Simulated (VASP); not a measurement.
A run of VASP 6.6.1 is set up as follows.

The input INCAR:

```
PREC = Accurate ; ENCUT = 520
EDIFF = 1E-6 ; ISMEAR = -1
SIGMA = 0.08 ; LREAL = False
LASPH = True ; NELM = 80
ALGO = Normal ; ISIF = 2
LWAVE = False ; LCHARG = True
LDIPOL = True ; IDIPOL = 3
DIPOL = 0.5 0.5 0.500 ; LELF = True
LVHAR = True ; LVACPOTAV = True
NBANDS = 51
```

Contents of KPOINTS:

```
Automatic mesh
0
Gamma
  13 13 1
```

The input POSCAR:

```
W
1.0
    3.1348320013      0.0000000000      0.0000000000
    0.0000000000      3.1348320013      0.0000000000
    0.0000000000      0.0000000000     23.8371000000
W
6
Direct
    0.2500000000      0.2500000000      0.3422583402
    0.7500000000      0.7500000000      0.4001772363
    0.2500000000      0.2500000000      0.4680108095
    0.7500000000      0.7500000000      0.5319891948
    0.2500000000      0.2500000000      0.5998227613
    0.7500000000      0.7500000000      0.6577416580
```

Potentials or basis: VASP PAW LDA potentials, release 64 (W_sv).

Command:

```console
$ cat potpaw_LDA.64/W_sv/POTCAR > POTCAR
$ mpirun -np 1 vasp_std > vasp.out
```

**Question.** What does it give for the band gap on the k mesh?

**Answer.** Zero (bands 42 and 43 overlap by 2.09 eV).

**Question.** Estimate the largest force.

**Answer.** 0.145 eV/Å.

Forces on the atoms (eV/Å):
```
W    0.000  0.000 -0.145
W    0.000  0.000  0.024
W    0.000  0.000 -0.023
W    0.000  0.000  0.023
W    0.000  0.000 -0.024
W    0.000  0.000  0.145
```

Caveat: spin-orbit coupling is left out, which moves the levels of the heavy elements.

Timing: the LDA single point behind this (6 atoms in its input) needed 7.3 min of wall time on one MPI rank of Intel Xeon Platinum 8559C (Emerald Rapids). The host was shared with other jobs.
